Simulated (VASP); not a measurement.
**Mo: single point with PBE**

Mo:

```
Mo
1.0
    -1.59101    1.59101    1.59101
     1.59101   -1.59101    1.59101
     1.59101    1.59101   -1.59101
Mo
1
Direct
  0.00000 0.00000 0.00000
```

```
Program                : VASP 6.6.1
Task                   : single point
Functional             : PBE
Potentials or basis    : VASP PAW PBE potentials, release 64 (Mo_sv)
Cutoff                 : 500 eV
k mesh                 : 48 × 48 × 48
Occupations            : fermi-dirac, width 0.0612256 eV
Spin                   : no spin polarisation
Dipole correction      : no
Further INCAR settings : ALGO = Normal; EDIFF = 1e-06; NBANDS = 13
```

```
Pressure               : -4.5 GPa
Band gap on the k mesh : zero (bands 7 and 8 overlap by 5.12 eV)
```

Levels at points of the mesh, in eV from the Fermi level:
```
           k point  band 3  band 4  band 5  band 6  band 7  band 8  band 9  band 10  band 11  band 12
(0.00, 0.00, 0.00)  -34.62  -34.62   -7.14   -1.32   -1.32   -1.32    1.60     1.60    14.78    14.78
(0.50, 0.00, 0.00)  -35.03  -34.63   -5.15   -3.27    1.51    1.61    2.21     4.53    11.18    11.89
(0.50, 0.50, 0.50)  -35.50  -35.50   -5.22   -5.22    3.80    3.80    3.80     8.83     8.83     8.83
```

Wall time 8.5 min on 1 thread of Oxide Virtual Turin-like Processor, with other jobs on the host, peak memory 0.53 GiB.

Caveat: the cell stands under tension.
